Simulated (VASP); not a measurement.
# Co: single point with LDA

Co:

```
Co
1.0
     2.25405    0.00000    0.00000
     0.00000    2.25405    0.00000
     0.00000    0.00000    2.25405
Co
1
Direct
  0.00000 0.00000 0.00000
```

This isn't the form of Co at room conditions, which is hcp.

- Program: VASP 6.6.1
- Task: single point
- Functional: LDA
- Potentials or basis: VASP PAW LDA potentials, release 64 (Co)
- Cutoff: 520 eV
- k mesh: 16 × 16 × 16
- Occupations: fermi-dirac, width 0.1 eV
- Spin: no spin polarisation
- Dipole correction: no
- Further INCAR settings: ALGO = Normal; EDIFF = 1e-06; NBANDS = 10

- Pressure: -8.9 GPa
- Band gap on the k mesh: zero (an odd number of electrons rules out a gap without spin polarisation)

Levels at points of the mesh, in eV from the Fermi level:
```csv
k point,band 1,band 2,band 3,band 4,band 5,band 6,band 7,band 8
"(0.00, 0.00, 0.00)",-8.42,-3.81,-3.81,0.52,0.52,0.52,20.71,20.71
"(0.50, 0.00, 0.00)",-4.03,-3.24,-1.18,-0.89,-0.89,0.65,5.10,24.77
"(0.50, 0.50, 0.00)",-4.67,-2.74,-0.60,-0.60,1.47,5.70,5.70,12.40
"(0.50, 0.50, 0.50)",-3.44,-3.44,-3.44,1.55,1.55,13.15,13.15,13.15
```

Run time: 30 s on 1 thread of Intel Xeon 8259CL, with other jobs on the host, peak memory 0.13 GiB.

Caveat: the cell stands under tension; the run has no spin polarisation. Spin polarisation is off, so any magnetic state and its effect on volume and gap are missing.
